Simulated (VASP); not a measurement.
Input of a VASP 6.6.1 run:

Contents of INCAR:

```
PREC = Accurate ; ENCUT = 520
EDIFF = 1E-6 ; ISMEAR = 0
SIGMA = 0.1 ; LREAL = Auto
LASPH = True ; NELM = 60
ALGO = Normal ; ISIF = 2
LWAVE = False ; LCHARG = False
LDIPOL = True ; IDIPOL = 3
DIPOL = 0.5 0.5 0.321 ; GGA = PE
NBANDS = 41
```

The input KPOINTS:

```
regular mesh
0
Gamma
  5 4 1
```

The input POSCAR:

```
Al16O
1.0
    5.7135165838      0.0000000000      0.0000000000
    0.0000000000      8.0801326417      0.0000000000
    0.0000000000      0.0000000000     19.7432787023
Al O
16 1
Direct
    0.2500000000      0.2500000000      0.2026005944
    0.2500000000      0.7500000000      0.2026005944
    0.7500000000      0.2500000000      0.2026005944
    0.7500000000      0.7500000000      0.2026005944
    0.0000000000      0.0000000000      0.2749482104
    0.0000000000      0.5000000000      0.2749482104
    0.5000000000      0.0000000000      0.2749482104
    0.5000000000      0.5000000000      0.2749482104
    0.2500000000      0.2500000000      0.3495466405
    0.2500000000      0.7500000000      0.3495466405
    0.7500000000      0.2500000000      0.3495466405
    0.7500000000      0.7500000000      0.3495466405
    0.0000000000      0.0000000000      0.4175232912
    0.0000000000      0.5000000000      0.4175232912
    0.5000000000      0.0000000000      0.4175232912
    0.5000000000      0.5000000000      0.4175232912
    0.1666666667      0.0500000000      0.4828248897
```

Potentials or basis: VASP PAW PBE potentials, release 64 (Al, O).

Command:

```bash
$ cat potpaw_PBE.64/Al/POTCAR potpaw_PBE.64/O/POTCAR > POTCAR
$ mpirun -np 1 vasp_std > vasp.out
```

Q: Predict the largest force.

A: 2.661 eV/Å.

Q: Estimate the band gap on the k mesh.

A: Zero (bands 27 and 28 overlap by 0.66 eV).

Forces on the atoms (eV/Å):
```
Al   0.007  0.033  0.163
Al  -0.015 -0.055  0.186
Al   0.015 -0.022  0.280
Al   0.042 -0.034  0.301
Al  -0.118  0.071 -0.136
Al   0.004  0.039 -0.263
Al   0.077  0.064 -0.199
Al   0.004  0.023 -0.235
Al   0.005  0.178 -0.203
Al   0.038 -0.085 -0.147
Al  -0.060 -0.087 -0.016
Al  -0.006  0.064  0.064
Al  -1.711 -0.421 -0.930
Al   0.048 -0.018  0.034
Al  -0.950  0.286  1.011
Al  -0.041 -0.003  0.025
O    2.660 -0.034  0.063
```

The PBE single point behind this (17 atoms in its input) took 7.5 min of wall time on one MPI rank of Intel Xeon 6975P-C (Granite Rapids). The host was shared with other jobs.
